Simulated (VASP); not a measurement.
Wanted: the native input for a VASP 6.6.1 run.

```
Task                   : single point
Functional             : PBE
Potentials or basis    : VASP PAW PBE potentials, release 64 (Ge_d, Mo_sv, Pt)
Cutoff                 : 500 eV
k mesh                 : 5 × 5 × 2
Occupations            : gaussian, width 0.2 eV
Spin                   : no spin polarisation
Dipole correction      : no
Further INCAR settings : ALGO = Normal; EDIFF = 1e-06; NBANDS = 49
```

The structure of Ge4MoPt lies in POSCAR:

```
Ge4MoPt
1.0
    4.7544209235      0.0000000000      0.0000000000
   -2.3772104618      4.1174493001      0.0000000000
    0.0000000000      0.0000000000      5.1908612868
Ge Mo Pt
4 1 1
Direct
    0.3333333333      0.6666666667      0.7557053238
    0.3333333333      0.6666666667      0.2442946762
    0.6666666667      0.3333333333      0.7557053238
    0.6666666667      0.3333333333      0.2442946762
    0.0000000000      0.0000000000      0.0000000000
    0.0000000000      0.0000000000      0.5000000000
```

The cell was generated, and may not be a known phase.

One way to write it, as run:

INCAR

```
SYSTEM = Ge4MoPt
PREC = Accurate ; ENCUT = 500
EDIFF = 1E-6 ; ISMEAR = 0
SIGMA = 0.2 ; LREAL = .FALSE.
LASPH = .TRUE. ; NELM = 120
ALGO = Normal ; ISIF = 2
LWAVE = .FALSE. ; LCHARG = .FALSE.
GGA = PE ; NBANDS = 49
GGA_COMPAT = .FALSE.
```

KPOINTS

```
regular mesh
0
G
  5 5 2
  0 0 0
```

Potentials or basis: VASP PAW PBE potentials, release 64 (Ge_d, Mo_sv, Pt).

Command:

```bash
$ cat potpaw_PBE.64/Ge_d/POTCAR potpaw_PBE.64/Mo_sv/POTCAR potpaw_PBE.64/Pt/POTCAR > POTCAR
$ mpirun -np 1 vasp_std > vasp.out
```

Results of the run:

```json
{
 "Pressure": "0.4 GPa",
 "Largest force": "0.071 eV/Å",
 "Band gap on the k mesh": "zero (bands 40 and 41 overlap by 0.52 eV)"
}
```

Caveat: the k points lie up to 0.61 Å⁻¹ apart, too coarse for converged energies and pressures of a metal; spin-orbit coupling is left out, which moves the levels of the heavy elements.

Wall time 56 s on 1 thread of Intel Xeon 8481C, with other jobs on the host, peak memory 0.24 GiB.
